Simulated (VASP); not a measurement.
AgBr:

```
Ag Br
1.0
     0.00000    2.90792    2.90792
     2.90792    0.00000    2.90792
     2.90792    2.90792    0.00000
Ag Br
1 1
Direct
  0.00000 0.00000 0.00000
  0.50000 0.50000 0.50000
```

Base run:

* Program: VASP 6.6.1
* Functional: BLYP
* Dispersion: D4
* Potentials or basis: VASP PAW PBE potentials, release 64 (Ag, Br)
* Cutoff: 500 eV
* k mesh: 8 × 8 × 8
* Occupations: fermi-dirac, width 0.05 eV
* Spin: no spin polarisation

Its results: band gap on the k mesh 0.75 eV (least direct gap 2.51 eV); pressure -0.6 GPa.

Problem. The run is repeated on the same cell with these changes: functional from BLYP to PBEsol. What comes out?

Solution. Band gap on the k mesh 0.52 eV (least direct gap 2.33 eV); pressure -4.5 GPa.

PBEsol binds more tightly than BLYP, so the same cell stands under less pressure.

Caveats: semilocal functionals underestimate gaps, and a narrow one can read as zero; the PAW data sets were made with another functional, which shifts forces and pressure a little; the cell stands under tension (at least some runs).

A k mesh can miss the band edges.

Wall-clock times with 2 atoms in the input: PBEsol+D4 single point, 32 s; BLYP+D4 single point, 41 s. They ran on one MPI rank of Intel Xeon 8259CL. Launch command: `mpirun -np 1 vasp_std > vasp.out`. The times give a sense of scale, and aren't a controlled comparison. The hosts were shared with other jobs.
